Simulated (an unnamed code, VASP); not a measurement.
BP in VASP and in the unnamed code

```xyz
2
Lattice="0.0085 2.2690 2.2690 2.2775 0.0000 2.2775 2.2690 2.2690 0.0085" Properties=species:S:1:pos:R:3 pbc="T T T"
B     0.0000    0.0000    0.0000
P     3.4163    3.4035    3.4163
```

Change from the starting cell: strain +0.0075 x Voigt [0, 0, 0, 0, 1, 0], atoms carried along.

Alike in both runs: task single point; functional PBE; k mesh 10 × 10 × 10; occupations gaussian, width 0.05 eV; no spin polarisation.

|  | VASP | unnamed code |
| --- | --- | --- |
| version | VASP 6.6.1 | unnamed code |
| potentials or method | VASP PAW PBE potentials, release 64 (B, P), cutoff 520 eV | scalar-relativistic, plane waves, PAW |
| valence electrons in the cell | 8 | 8 |

|  | VASP | unnamed code | unnamed code less VASP |
| --- | --- | --- | --- |
| gap on the k mesh at the Fermi level (eV) | 1.23 | 1.23 | +0.005 |
| least direct gap on the mesh (eV) | 3.31 | 3.32 | +0.004 |
| pressure (GPa) | 0.9 | 1.1 | +0.24 |
| traceless stress, the component that is largest in VASP (GPa) | -1.55 | -1.55 | +0.002 |
| rms of the force components (eV/Å) | 0.032 | 0.032 | +0.0003 |

Atom by atom the forces differ by 0.000 eV/Å (rms over components).

Cost of the runs:

|  | VASP | unnamed code |
| --- | --- | --- |
| wall time | not given | 4.5 s |
| run on | 1 core | 1 thread |
| processor | AMD EPYC 7R13 | Arm Neoverse V2 |
| launch command | `mpirun -np 1 vasp_std > vasp.out` | `dft run input.yaml --threads 1 --pin off --max-ram 2560MiB --backend cpu --events-out ev --progress --plain --runs-dir out` |

Each time is that of a single run on a shared host, so it is rough. A run may also have computed things that aren't shown. The unnamed code was a development build.
